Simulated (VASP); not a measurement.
Here is a VASP 6.6.1 calculation.

Contents of INCAR:

```
SYSTEM = GaN
PREC     = Accurate       ! precision mode
ENCUT    = 520            ! plane-wave cutoff, eV
EDIFF    = 1E-6           ! SCF threshold, eV
ISMEAR   = 0              ! smearing method
SIGMA    = 0.04           ! smearing width, eV
LREAL    = .False.        ! projectors in reciprocal space
LASPH    = .True.         ! aspherical terms in the spheres
NELM     = 120            ! most SCF steps
ALGO     = Normal         ! electronic algorithm
ISIF     = 2              ! what is computed and relaxed
LWAVE    = .False.        ! write WAVECAR
LCHARG   = .True.         ! write CHGCAR
LDIPOL   = .True.       
IDIPOL   = 3            
DIPOL    = 0.5 0.5 0.648
GGA      = PS             ! functional
IVDW     = 12             ! dispersion correction
LELF     = .True.         ! ELF
LVHAR    = .True.       
LVACPOTAV= .True.       
NBANDS   = 16             ! bands
GGA_COMPAT= .False.      
NELMDL   = -8
```

Contents of KPOINTS:

```
Automatic mesh
0
Gamma
  12 12 1
  0 0 0
```

POSCAR

```
GaN
1.0
    3.2095679832      0.0000000000      0.0000000000
   -1.6047839916      2.7795674086      0.0000000000
    0.0000000000      0.0000000000     21.5600000000
Ga N
1 1
Direct
    0.3333333333      0.6666666667      0.6471775243
    0.0000000000      0.0000000000      0.6484068952
```

Potentials or basis: VASP PAW PBE potentials, release 64 (Ga_d, N).

Run with:

```bash
$ cat potpaw_PBE.64/Ga_d/POTCAR potpaw_PBE.64/N/POTCAR > POTCAR
$ mpirun -np 1 vasp_std > vasp.out
```

**Question.** Predict the largest force.

**Answer.** 0.104 eV/Å.

**Question.** What does it give for the band gap on the k mesh?

**Answer.** 2.18 eV (least direct gap 2.50 eV).

**Question.** What does it give for the dispersion energy per atom?

**Answer.** -0.064 eV.

Forces on the atoms (eV/Å):
```
Ga   0.000  0.000  0.104
N    0.000  0.000 -0.104
```

Caveat: the PAW data sets were made with another functional, which shifts forces and pressure a little.

Run time: the PBEsol+D3(BJ) single point behind this (2 atoms in its input) took 2.8 min on one MPI rank of Intel Xeon (Emerald Rapids). The host was shared with other jobs.
